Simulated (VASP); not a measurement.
# BP (Fdd2) in VASP: further runs, part 2 of 2

VASP 6.6.1.

## Step 3: Relaxation of cell and atoms, PBE

INCAR reads:

```
SYSTEM = BP
PREC = Accurate ; ENCUT = 600
EDIFF = 1E-7 ; ISMEAR = 0
SIGMA = 0.02 ; LREAL = .False.
LASPH = .True. ; NELM = 100
ALGO = Normal ; ISIF = 3
LWAVE = .False. ; LCHARG = .False.
GGA = PE ; IBRION = 2
NSW = 100 ; EDIFFG = -0.01
```

KPOINTS reads:

```
regular mesh
0
Gamma
  8 8 8
  0 0 0
```

POSCAR reads:

```
BP
1.0
    0.0000000000      5.4276514997      3.2134801255
    3.2074422766      0.0000000000      3.2134801255
    3.2074422766      5.4276514997      0.0000000000
B P
4 4
Direct
    0.0296835608      0.3477692822      0.9053702777
    0.3477692822      0.0296835608      0.7171768793
    0.3446297223      0.5328231207      0.2203164392
    0.5328231207      0.3446297223      0.9022307178
    0.9207990438      0.5216117031      0.6558807690
    0.5216117031      0.9207990438      0.9017084840
    0.5941192310      0.3482915160      0.3292009562
    0.3482915160      0.5941192310      0.7283882969
```

Potentials or basis: VASP PAW PBE potentials, release 64 (B, P).

Run with:

```console
$ cat potpaw_PBE.64/B/POTCAR potpaw_PBE.64/P/POTCAR > POTCAR
$ mpirun -np 1 vasp_std > vasp.out
```

OUTCAR:

```text
SYSTEM = BP
   PREC = Accurate
   ENCUT = 600
   EDIFF = 1E-7
   ISMEAR = 0
   LREAL = .False.
   LASPH = .True.
   NELM = 100
   ISIF = 3
   GGA = PE
   IBRION = 2
   NSW = 100
   EDIFFG = -0.01

 ion  position               nearest neighbor table
   1  0.030  0.348  0.905-   2 1.77   7 1.95   5 1.97   8 1.98
   2  0.348  0.030  0.717-   1 1.77   8 1.95   6 1.97   7 1.98
   3  0.345  0.533  0.220-   4 1.77   5 1.95   7 1.97   6 1.98
   4  0.533  0.345  0.902-   3 1.77   6 1.95   8 1.97   5 1.98
   5  0.921  0.522  0.656-   3 1.95   1 1.97   4 1.98   6 2.23   7 2.95   7 2.95
   6  0.522  0.921  0.902-   4 1.95   2 1.97   3 1.98   5 2.23   8 2.95   8 2.95
   7  0.594  0.348  0.329-   1 1.95   3 1.97   2 1.98   8 2.23   5 2.95   5 2.95
   8  0.348  0.594  0.728-   2 1.95   4 1.97   1 1.98   7 2.23   6 2.95   6 2.95

  LATTYP: Found a face centered orthorhombic cell.
 ALAT       =     6.4148845532
 B/A-ratio  =     1.0018824497
 C/A-ratio  =     1.6922055119

  Lattice vectors:

 A1 = (   0.0000000000,   5.4276514997,  -3.2134801255)
 A2 = (   3.2074422766,   5.4276514997,   0.0000000000)
 A3 = (   3.2074422766,   0.0000000000,  -3.2134801255)

Analysis of symmetry for initial positions (statically):
=====================================================================
 Subroutine PRICEL returns:
 Original cell was already a primitive cell.

 Routine SETGRP: Setting up the symmetry group for a
 face centered orthorhombic supercell.

 Subroutine GETGRP returns: Found  4 space group operations
 (whereof  2 operations were pure point group operations)
 out of a pool of  8 trial point group operations.

The static configuration has the point symmetry C_2 .
 The point group associated with its full space group is C_2v.

Analysis of symmetry for dynamics (positions and initial velocities):
[... 144 lines left out ...]
     AMIX_MAG =   1.60;   BMIX_MAG =  1.00
  volume/ion in A,a.u.               =      13.99        94.38
  Fermi-wavevector in a.u.,A,eV,Ry     =   1.078614  2.038285 15.829126  1.163408
  Thomas-Fermi vector in A             =   2.214557
   LORBIT       =      0    0 simple, 1 ext, 2 COOP (PROOUT), +10 PAW based schemes
   GGA     = PE    functional components
   LHFCALC =     F    Hartree Fock is set to
   AEXX    =    0.0000 exact exchange contribution
   IVDW    =     0    specifies the selected vdW correction
   LEPSILON=     F    determine dielectric tensor
   LRPA    =     F    only Hartree local field effects (RPA)
 conjugate gradient relaxation of ions
 non-spin polarized calculation
 Gauss-broadening in eV      SIGMA  =   0.02
  energy-cutoff  :      600.00
  volume of cell :      111.89
 maximum number of plane-waves:      3760
   NGX = 25   NGY = 19   NGZ = 25

--------------------------------------- Ionic step        1  -------------------------------------------

 number of electron      32.0000000 magnetization

 Free energy of the ion-electron system (eV)
  ---------------------------------------------------
  ext. energy  EPLUGINS =         0.00000000
  ---------------------------------------------------
  free energy    TOTEN  =       -48.85019460 eV

  energy without entropy =      -48.85019460  energy(sigma->0) =      -48.85019460

------------------------ aborting loop because EDIFF is reached ----------------------------------------

  FORCE on cell =-STRESS in cart. coord.  units (eV):
  Direction    XX          YY          ZZ          XY          YZ          ZX
  --------------------------------------------------------------------------------------
  -------------------------------------------------------------------------------------
  Total       -0.3441234      0.1387554     -0.3113748      0.0000000      0.0000000      0.0000000
  in kB       -4.9277461      1.9869366     -4.4587959      0.0000000      0.0000000      0.0000000
  external PRESSURE =      -2.4665351 kB  Pullay stress =       0.0000000 kB
[... 155 lines left out ...]
--------------------------------------- Ionic step        5  -------------------------------------------

 number of electron      32.0000000 magnetization

 Free energy of the ion-electron system (eV)
  ---------------------------------------------------
  ext. energy  EPLUGINS =         0.00000000
  ---------------------------------------------------
  free energy    TOTEN  =       -48.85078432 eV

  energy without entropy =      -48.85078432  energy(sigma->0) =      -48.85078432

 E-fermi :   5.6740     XC(G=0):  -9.7673

 val. band max:        5.5658826499   @ k =   0.0000   0.0000   0.0000
 cond. band min:       6.7263258886   @ k =  -0.2500   0.0000   0.1250
 fundamental gap:      1.1604432387
 Fermi energy:         5.6739907338

 k-point     1 :       0.0000    0.0000    0.0000
  band No.  band energies     occupation
      1      -9.9756      2.00000
      2      -6.8671      2.00000
      3      -5.8538      2.00000
      4      -3.6317      2.00000
      5      -2.2836      2.00000
      6      -1.5890      2.00000
[... 565 lines left out ...]
     20       9.2759      0.00000
     21       9.3875      0.00000

 [... further k-points ...]
[... 5 lines left out ...]
  --------------------------------------------------------------------------------------
  -------------------------------------------------------------------------------------
  Total       -0.0085200      0.0253303      0.0036242      0.0000000      0.0000000      0.0000000
  in kB       -0.1222693      0.3635120      0.0520109      0.0000000      0.0000000      0.0000000
  external PRESSURE =       0.0977512 kB  Pullay stress =       0.0000000 kB
[... 23 lines left out ...]
  FREE ENERGIE OF THE ION-ELECTRON SYSTEM (eV)
  ---------------------------------------------------
  free  energy   TOTEN  =       -48.8507843150 eV

  energy  without entropy=      -48.8507843150  energy(sigma->0) =      -48.85078432

 reached required accuracy - stopping structural energy minimisation
```

CONTCAR:

```text
BP
   1.00000000000000
     0.0000000000000000    5.4304397883745557    3.2094876691134573
     3.2028092900999772    0.0000000000000000    3.2094876691134573
     3.2028092900999772    5.4304397883745557    0.0000000000000000
  B               P
     4     4
Direct
     0.0294113244936925    0.3479268535373146    0.9056108719879025
     0.3479268535373146    0.0294113244936925    0.7170509499810903
     0.3443891280120976    0.5329490500189097    0.2205886755063075
     0.5329490500189097    0.3443891280120976    0.9020731464626853
     0.9207525562784145    0.5217728555905806    0.6558150933879663
     0.5217728555905806    0.9207525562784145    0.9016594946430366
     0.5941849066120337    0.3483405053569632    0.3292474437215854
     0.3483405053569632    0.5941849066120337    0.7282271444094194

  0.00000000E+00  0.00000000E+00  0.00000000E+00
  0.00000000E+00  0.00000000E+00  0.00000000E+00
  0.00000000E+00  0.00000000E+00  0.00000000E+00
  0.00000000E+00  0.00000000E+00  0.00000000E+00
  0.00000000E+00  0.00000000E+00  0.00000000E+00
  0.00000000E+00  0.00000000E+00  0.00000000E+00
  0.00000000E+00  0.00000000E+00  0.00000000E+00
  0.00000000E+00  0.00000000E+00  0.00000000E+00
```

Run time: 7.7 min. Hardware: 1 thread of Intel Xeon 6975P-C (Granite Rapids), shared host; peak memory 0.43 GiB.

Results:

| Quantity | Value |
| --- | --- |
| Free energy | -48.8508 eV |
| Relaxed volume | 13.96 Å³/atom |
| Relaxed cell | a = 6.308 Å, b = 4.534 Å, c = 6.305 Å, α = 68.97°, β = 42.14°, γ = 68.89° |
| Space group after relaxing (to 0.05 Å) | Fdd2 (No. 43) |
| Energy gained by relaxing | 0.1 meV/atom |
| Ionic steps | 5 |
| Pressure after relaxing | 0.0 GPa |
| Largest force after relaxing | 0.008 eV/Å |
| Band gap on the k mesh | 1.16 eV, indirect (least direct gap 2.01 eV) |

Forces in eV/Å, atoms in the order of the input:
```
B   -0.004  0.003  0.006
B    0.004 -0.003  0.006
B   -0.004 -0.003  0.006
B    0.004  0.003  0.006
P    0.004 -0.001 -0.006
P   -0.004  0.001 -0.006
P    0.004  0.001 -0.006
P   -0.004 -0.001 -0.006
```

The path:
```csv
step,energy change (eV),largest force (eV/Å),pressure (GPa),volume (Å³)
1,0.0000,0.0319,-0.25,111.89
2,-0.0004,0.0295,0.13,111.54
3,-0.0006,0.0160,0.00,111.66
4,-0.0006,0.0159,-0.01,111.66
5,-0.0006,0.0077,0.01,111.64
```

Final structure:
```cif
data_structure
_symmetry_space_group_name_H-M 'P 1'
_symmetry_Int_Tables_number 1
_cell_length_a 6.3080
_cell_length_b 4.5342
_cell_length_c 6.3046
_cell_angle_alpha 68.971
_cell_angle_beta 42.139
_cell_angle_gamma 68.891
_cell_volume 111.64
loop_
_atom_site_label
_atom_site_type_symbol
_atom_site_fract_x
_atom_site_fract_y
_atom_site_fract_z
_atom_site_occupancy
B1 B 0.02941 0.34793 0.90561 1
B2 B 0.34793 0.02941 0.71705 1
B3 B 0.34439 0.53295 0.22059 1
B4 B 0.53295 0.34439 0.90207 1
P1 P 0.92075 0.52177 0.65582 1
P2 P 0.52177 0.92075 0.90166 1
P3 P 0.59418 0.34834 0.32925 1
P4 P 0.34834 0.59418 0.72823 1
```

Levels at points of the mesh, in eV from the valence-band top:
```csv
k point,band 13,band 14,band 15,band 16,band 17,band 18,band 19,band 20
"(0.00, 0.00, 0.00)",-2.41,-1.50,-1.11,0.00,2.01,2.57,2.70,2.77
"(0.50, 0.00, 0.00)",-2.44,-2.35,-1.66,-1.11,1.26,1.66,2.96,3.24
"(0.50, 0.50, 0.00)",-1.89,-1.89,-1.42,-1.42,1.90,1.90,3.42,3.42
"(0.50, 0.00, 0.50)",-3.48,-3.48,-1.44,-1.44,1.93,1.93,2.95,2.95
"(0.00, 0.50, 0.50)",-1.73,-1.73,-1.56,-1.56,1.90,1.90,3.40,3.40
```

A k mesh can miss the band edges. PBE gaps usually lie below the measured ones, often by a third to a half.
